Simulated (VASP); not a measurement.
# MgSb2I2 (an interface model) in VASP: single point with PBE+D4

Aim: the single point of MgSb2I2 (an interface model) with PBE+D4.

Everything below comes from runs of VASP 6.6.1. Logs are shortened: lines on timing, memory, paths and dates and some standing lists are left out, and cuts for length are marked.

### Step 1. The cell of the first run

The cell holds layers of an interface, 5 atoms: a = 4.097 Å, b = 4.097 Å, c = 23.250 Å, α = 90.00°, β = 90.00°, γ = 120.00°.

### Step 2. Single point, PBE+D4

The input, INCAR:

```
PREC = Accurate ; ENCUT = 520
EDIFF = 1E-6 ; ISMEAR = 0
SIGMA = 0.04 ; LREAL = F
LASPH = T ; NELM = 120
ALGO = Normal ; ISIF = 2
LWAVE = F ; LCHARG = F
LDIPOL = T ; IDIPOL = 3
DIPOL = 0.5 0.5 0.494 ; GGA = PE
IVDW = 13 ; NBANDS = 21
GGA_COMPAT = F ; NELMDL = -8
```

The input, KPOINTS:

```
regular mesh
0
Gamma
  12 12 1
```

The input, POSCAR:

```
MgSb2I2
1.0
    4.0974413492      0.0000000000      0.0000000000
   -2.0487206746      3.5484882989      0.0000000000
    0.0000000000      0.0000000000     23.2500000000
I Mg Sb
2 1 2
Direct
    0.3333333333      0.6666666667      0.3207153410
    0.6666666667      0.3333333333      0.4660996423
    0.0000000000      0.0000000000      0.3933633989
    0.0000000000      0.0000000000      0.6101994807
    0.6666666667      0.3333333333      0.6805898790
```

Potentials or basis: VASP PAW PBE potentials, release 64 (I, Mg, Sb).

Run with:

```
> cat potpaw_PBE.64/I/POTCAR potpaw_PBE.64/Mg/POTCAR potpaw_PBE.64/Sb/POTCAR > POTCAR
> mpirun -np 1 vasp_std > vasp.out
```

OUTCAR:

```text
PREC = Accurate
   ENCUT = 520
   EDIFF = 1E-6
   ISMEAR = 0
   LREAL = F
   LASPH = T
   NELM = 120
   ISIF = 2
   GGA = PE
   IVDW = 13
   NELMDL = -8

 ion  position               nearest neighbor table
   1  0.333  0.667  0.321-   3 2.91   3 2.91   3 2.91
   2  0.667  0.333  0.466-   3 2.91   3 2.91   3 2.91
   3  0.000  0.000  0.393-   1 2.91   1 2.91   1 2.91   2 2.91   2 2.91   2 2.91
   4  0.000  0.000  0.610-   5 2.88   5 2.88   5 2.88
   5  0.667  0.333  0.681-   4 2.88   4 2.88   4 2.88

  LATTYP: Found a hexagonal cell.
 ALAT       =     4.0974413492
 C/A-ratio  =     5.6742728006

  Lattice vectors:

 A1 = (   4.0974413492,   0.0000000000,   0.0000000000)
 A2 = (  -2.0487206746,   3.5484882989,   0.0000000000)
 A3 = (   0.0000000000,   0.0000000000,  23.2500000000)

Analysis of symmetry for initial positions (statically):
=====================================================================
 Subroutine PRICEL returns:
 Original cell was already a primitive cell.

 Routine SETGRP: Setting up the symmetry group for a
 hexagonal supercell.

 Subroutine GETGRP returns: Found  6 space group operations
 (whereof  6 operations were pure point group operations)
 out of a pool of 24 trial point group operations.

The static configuration has the point symmetry C_3v.

Analysis of symmetry for dynamics (positions and initial velocities):
=====================================================================
 Subroutine PRICEL returns:
 Original cell was already a primitive cell.

 Routine SETGRP: Setting up the symmetry group for a
 hexagonal supercell.

 Subroutine GETGRP returns: Found  6 space group operations
 (whereof  6 operations were pure point group operations)
 out of a pool of 24 trial point group operations.

The dynamic configuration has the point symmetry C_3v.

 Subroutine INISYM returns: Found  6 space group operations
 (whereof  6 operations are pure point group operations),
 and found     1 'primitive' translations

----------------------------------------------------------------------------------------

                                     Primitive cell

  volume of cell :     338.0486

  direct lattice vectors                    reciprocal lattice vectors
     4.097441349  0.000000000  0.000000000     0.244054744  0.140905072  0.000000000
    -2.048720675  3.548488299  0.000000000     0.000000000  0.281810144  0.000000000
     0.000000000  0.000000000 23.250000000     0.000000000  0.000000000  0.043010753

  length of vectors
     4.097441349  4.097441349 23.250000000     0.281810144  0.281810144  0.043010753

  position of ions in fractional coordinates (direct lattice)
     0.333333333  0.666666667  0.320715341
     0.666666667  0.333333333  0.466099642
     0.000000000  0.000000000  0.393363399
     0.000000000  0.000000000  0.610199481
     0.666666667  0.333333333  0.680589879

  ion indices of the primitive-cell ions
   primitive index   ion index
                 1           1
                 2           2
                 3           3
                 4           4
                 5           5

----------------------------------------------------------------------------------------

 KPOINTS: regular mesh

Automatic generation of k-mesh.
 Grid dimensions read from file:
 generate k-points for:   12   12    1

 Generating k-lattice:

  Cartesian coordinates                     Fractional coordinates (reciprocal lattice)
     0.020337895  0.011742089  0.000000000     0.083333333  0.000000000  0.000000000
     0.000000000  0.023484179  0.000000000     0.000000000  0.083333333  0.000000000
     0.000000000  0.000000000  0.043010753     0.000000000  0.000000000  1.000000000

  Length of vectors
     0.023484179  0.023484179  0.043010753

  Shift w.r.t. Gamma in fractional coordinates (k-lattice)
     0.000000000  0.000000000  0.000000000

 Subroutine IBZKPT returns following result:
 ===========================================

 Found     19 irreducible k-points:

 Following reciprocal coordinates:
            Coordinates               Weight
  0.000000  0.000000  0.000000      1.000000
  0.083333 -0.000000  0.000000      6.000000
  0.166667  0.000000  0.000000      6.000000
  0.250000  0.000000  0.000000      6.000000
  0.333333  0.000000  0.000000      6.000000
  0.416667  0.000000  0.000000      6.000000
[... 11 lines left out ...]
  0.333333  0.250000  0.000000     12.000000
  0.333333  0.333333  0.000000      2.000000
   k-points           NKPTS =     19   k-points in BZ     NKDIM =     19   number of bands    NBANDS=     21
   number of dos      NEDOS =    301   number of ions     NIONS =      5
   total plane-waves  NPLWV = 162000
   dimension x,y,z NGX =    30 NGY =   30 NGZ =  180
   dimension x,y,z NGXF=    60 NGYF=   60 NGZF=  360
   ions per type =               2   1   2
   NGX,Y,Z   is equivalent  to a cutoff of  12.17, 12.17, 12.87 a.u.
   NGXF,Y,Z  is equivalent  to a cutoff of  24.34, 24.34, 25.74 a.u.
 SYSTEM =  unknown system
   PREC   = accura    normal or accurate (medium, high low for compatibility)
   ISTART =      0    job   : 0-new  1-cont  2-samecut
   ICHARG =      2    charge: 1-file 2-atom 10-const
   ISPIN  =      1    spin polarized calculation?
   LNONCOLLINEAR =      F non collinear calculations
   LSORBIT =      F    spin-orbit coupling
   LASPH  =      T    aspherical Exc in radial PAW
   ENCUT  =  520.0 eV  38.22 Ry    6.18 a.u.   7.62  7.62 43.23*2*pi/ulx,y,z
   NELM   =    120;   NELMIN=  2; NELMDL= -8     # of ELM steps
   EDIFF  = 0.1E-05   stopping-criterion for ELM
   LREAL  =      F    real-space projection
   EDIFFG = 0.1E-04   stopping-criterion for IOM
   NSW    =      0    number of steps for IOM
   IBRION =     -1    ionic relax: 0-MD 1-quasi-New 2-CG
   NFREE  =      0    steps in history (QN), initial steepest desc. (CG)
   ISIF   =      2    stress and relaxation
   ISYM   =      2    0-nonsym 1-usesym 2-fastsym
   POTIM  = 0.5000    time-step for ionic-motion
   TEBEG  =    0.0;   TEEND  =   0.0 temperature during run
   PSTRESS=    0.0 pullay stress
   NELECT =      26.0000    total number of electrons
   NUPDOWN=      -1.0000    fix difference up-down
   EMIN   =  10.00;   EMAX   =-10.00  energy-range for DOS
   EFERMI =   0.00;   METHOD = LEGACY
   ISMEAR =     0;   SIGMA  =   0.04  broadening in eV -4-tet -1-fermi 0-gaus
   EFERMI_NEDOS =   21; number of points for ismear=-14 and -15
   IALGO  =     38    algorithm
   IMIX   =      4    mixing-type and parameters
     AMIX     =   0.40;   BMIX     =  1.00
     AMIX_MAG =   1.60;   BMIX_MAG =  1.00
  volume/ion in A,a.u.               =      67.61       456.25
  Fermi-wavevector in a.u.,A,eV,Ry     =   0.696209  1.315644  6.594837  0.484707
  Thomas-Fermi vector in A             =   1.779196
   LORBIT       =      0    0 simple, 1 ext, 2 COOP (PROOUT), +10 PAW based schemes
   GGA     = PE    functional components
   LHFCALC =     F    Hartree Fock is set to
   AEXX    =    0.0000 exact exchange contribution
   IVDW    =    13    specifies the selected vdW correction
   LEPSILON=     F    determine dielectric tensor
   LRPA    =     F    only Hartree local field effects (RPA)
 non-spin polarized calculation
 Gauss-broadening in eV      SIGMA  =   0.04
  energy-cutoff  :      520.00
  volume of cell :      338.05
 maximum number of plane-waves:      9141
   NGX = 15   NGY = 15   NGZ = 87

 dipolmoment           0.000000      0.000000     -0.000028 electrons x Angstroem

 number of electron      26.0000000 magnetization

 dipolmoment           0.000000      0.000000      0.018334 electrons x Angstroem

 Free energy of the ion-electron system (eV)
  ---------------------------------------------------
  ext. energy  EPLUGINS =         0.00000000
  ---------------------------------------------------
  free energy    TOTEN  =       -15.77604379 eV

  energy without entropy =      -15.77604379  energy(sigma->0) =      -15.77604379

 E-fermi :   0.0942     XC(G=0):  -4.7456

 val. band max:       -0.0867891320   @ k =   0.0000   0.0000   0.0000
 cond. band min:       1.2246435176   @ k =   0.3333   0.0000   0.0000
 fundamental gap:      1.3114326496
 Fermi energy:         0.0942370638

 k-point     1 :       0.0000    0.0000    0.0000
  band No.  band energies     occupation
      1     -13.7852      2.00000
      2     -13.2624      2.00000
      3     -11.4436      2.00000
      4      -6.4832      2.00000
      5      -4.9106      2.00000
      6      -2.6820      2.00000
[... 13 lines left out ...]
     20       4.4138      0.00000
     21       5.0223      0.00000

 k-point     2 :       0.0833   -0.0000    0.0000
  band No.  band energies     occupation
      1     -13.7474      2.00000
      2     -13.2372      2.00000
      3     -11.3690      2.00000
      4      -6.4722      2.00000
      5      -4.8815      2.00000
      6      -2.7223      2.00000
[... 13 lines left out ...]
     20       4.4527      0.00000
     21       4.9001      0.00000

 k-point     3 :       0.1667    0.0000    0.0000
  band No.  band energies     occupation
      1     -13.6397      2.00000
      2     -13.1679      2.00000
      3     -11.1476      2.00000
      4      -6.4746      2.00000
      5      -4.8146      2.00000
      6      -3.1722      2.00000
[... 13 lines left out ...]
     20       4.6441      0.00000
     21       5.0223      0.00000
[... 337 lines left out ...]
 k-point    18 :       0.3333    0.2500    0.0000
  band No.  band energies     occupation
      1     -12.9904      2.00000
      2     -12.8923      2.00000
      3      -9.1021      2.00000
      4      -8.1217      2.00000
      5      -5.0971      2.00000
      6      -4.4834      2.00000
[... 13 lines left out ...]
     20       5.5808      0.00000
     21       5.9701      0.00000

 k-point    19 :       0.3333    0.3333    0.0000
  band No.  band energies     occupation
      1     -12.9419      2.00000
      2     -12.9001      2.00000
      3      -8.6131      2.00000
      4      -8.5880      2.00000
      5      -5.0148      2.00000
      6      -4.3585      2.00000
[... 13 lines left out ...]
     20       6.2673      0.00000
     21       6.4110      0.00000

------------------------ aborting loop because EDIFF is reached ----------------------------------------

 vacuum level on the upper side and lower side of the slab       (xc-potential included)        -0.077        -0.319

  DFT-D4 for vdW energy calculation

  Edisp (eV):   -1.50316

  FORCE on cell =-STRESS in cart. coord.  units (eV):
  Direction    XX          YY          ZZ          XY          YZ          ZX
  --------------------------------------------------------------------------------------
  -------------------------------------------------------------------------------------
  Total       0.05239     0.05239     0.09036     0.00000     0.00000     0.00000
  in kB       0.24832     0.24832     0.42828     0.00000     0.00000     0.00000
  external pressure =        0.31 kB  Pullay stress =        0.00 kB

 VOLUME and BASIS-vectors are now :
 -----------------------------------------------------------------------------
  energy-cutoff  :      520.00
  volume of cell :      338.05
      direct lattice vectors                 reciprocal lattice vectors
     4.097441349  0.000000000  0.000000000     0.244054744  0.140905072  0.000000000
    -2.048720675  3.548488299  0.000000000     0.000000000  0.281810144  0.000000000
     0.000000000  0.000000000 23.250000000     0.000000000  0.000000000  0.043010753

 POSITION                                       TOTAL-FORCE (eV/Angst)
 -----------------------------------------------------------------------------------
     -0.00000      2.36566      7.45663        -0.000000      0.000000      0.009421
      2.04872      1.18283     10.83682         0.000000     -0.000000     -0.011625
      0.00000      0.00000      9.14570        -0.000000      0.000000     -0.001454
      0.00000      0.00000     14.18714        -0.000000      0.000000     -0.079368
      2.04872      1.18283     15.82371        -0.000000      0.000000      0.083026
 -----------------------------------------------------------------------------------
    total drift:                               -0.000000     -0.000000     -0.000042

  FREE ENERGIE OF THE ION-ELECTRON SYSTEM (eV)
  ---------------------------------------------------
  free  energy   TOTEN  =       -17.2792027871 eV

  energy  without entropy=      -17.2792027871  energy(sigma->0) =      -17.27920279

 vacuum level on the upper side and lower side of the slab         4.609         4.362
```

Run time: 6 min. Hardware: 1 thread of Intel Xeon 8481C, shared host; peak memory 0.51 GiB.

Results:

| Quantity | Value |
| --- | --- |
| Free energy | -17.2792 eV |
| Largest force | 0.083 eV/Å |
| Band gap on the k mesh | 1.31 eV (least direct gap 1.64 eV) |
| Dispersion energy per atom | -0.301 eV |

Forces on the atoms (eV/Å):
```
I    0.000  0.000  0.009
I    0.000  0.000 -0.012
Mg   0.000  0.000 -0.001
Sb   0.000  0.000 -0.079
Sb   0.000  0.000  0.083
```

Caveat: spin-orbit coupling is left out, which moves the levels of the heavy elements.
